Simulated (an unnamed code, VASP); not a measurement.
Two plane-wave programs on CuAu

Contents of INCAR:

```
SYSTEM = CuAu
ALGO     = Fast           ! electronic algorithm
EDIFF    = 1E-7           ! SCF threshold, eV
ENCUT    = 520            ! plane-wave cutoff, eV
GGA      = PS             ! functional
ISIF     = 2              ! what is computed and relaxed
ISMEAR   = 0              ! smearing method
LASPH    = .True.         ! aspherical terms in the spheres
LCHARG   = .True.         ! write CHGCAR
LELF     = .True.         ! ELF
LREAL    = .False.        ! projectors in reciprocal space
LVHAR    = .True.       
LWAVE    = .False.        ! write WAVECAR
NBANDS   = 18             ! bands
NELM     = 60             ! most SCF steps
PREC     = Accurate       ! precision mode
SIGMA    = 0.15           ! smearing width, eV
```

KPOINTS

```
k-points
0
Gamma
  18 18 14
  0 0 0
```

Contents of POSCAR:

```
CuAu
1.0
    2.7160000000      0.0000000000      0.0000000000
    0.0000000000      2.7160000000      0.0000000000
    0.0000000000      0.0000000000      3.5599000000
Cu Au
1 1
Direct
    0.5000000000      0.5000000000      0.5000000000
    0.0000000000      0.0000000000      0.0000000000
```

Input for the unnamed code:

```yaml
crystal:
  lattice:
    - [2.716, 0.0, 0.0]
    - [0.0, 2.716, 0.0]
    - [0.0, 0.0, 3.5599]
  atoms:
    - { symbol: Cu, position: [0.5, 0.5, 0.5] }
    - { symbol: Au, position: [0.0, 0.0, 0.0] }
basis:
  ecutwfc: 420
kpoints:
  mp_grid: { grid: [18, 18, 14] }
hamiltonian:
  xc: pbesol
scf:
  occupations: { method: gaussian, width: 0.15 }
output:
  forces: true
  stress: true
  eigenvalues: true
```

Change from the starting cell: strain -0.030 along x and y, -0.030 along z, atoms carried along.

Alike in both runs: task single point; functional PBEsol; k mesh 18 × 18 × 14; occupations gaussian, width 0.15 eV; no spin polarisation.

|  | VASP | unnamed code |
| --- | --- | --- |
| version | VASP 6.6.1 | unnamed code |
| potentials or method | VASP PAW PBE potentials, release 64 (Cu, Au) | scalar-relativistic, plane waves, PAW |
| plane-wave cutoff (eV) | 520 | 420 |
| valence electrons in the cell | 22 | 38 |

```tsv
	VASP	unnamed code	unnamed code less VASP
gap on the k mesh at the Fermi level (eV)	none	none	-
pressure (GPa)	16.9	17.0	+0.02
traceless stress, the component that is largest in VASP (GPa)	-0.91	-1.00	-0.092
```

VASP's potentials were made for PBE, not for PBEsol. A gap of «none» marks a metal or a gap that the smearing closes. VASP's potentials hold 22 valence electrons a cell and the unnamed code's 38, so a difference there can come from the potentials and not from the codes.

Spin-orbit coupling is off throughout.

Cost of the runs:

|  | unnamed code | VASP |
| --- | --- | --- |
| wall time | 9.6 s | not given |
| run on | 1 thread | 1 core |
| processor | Arm Neoverse V2 | AMD EPYC 9R45 (Zen 5) |
| launch command | `dft run input.yaml --threads 1 --pin off --max-ram 2560MiB --backend cpu --events-out ev --progress --plain --runs-dir out` | `mpirun -np 1 vasp_std > vasp.out` |

Each run was timed once on a shared host, so it is rough. A run may also have computed things that aren't shown. The unnamed code was a development build.
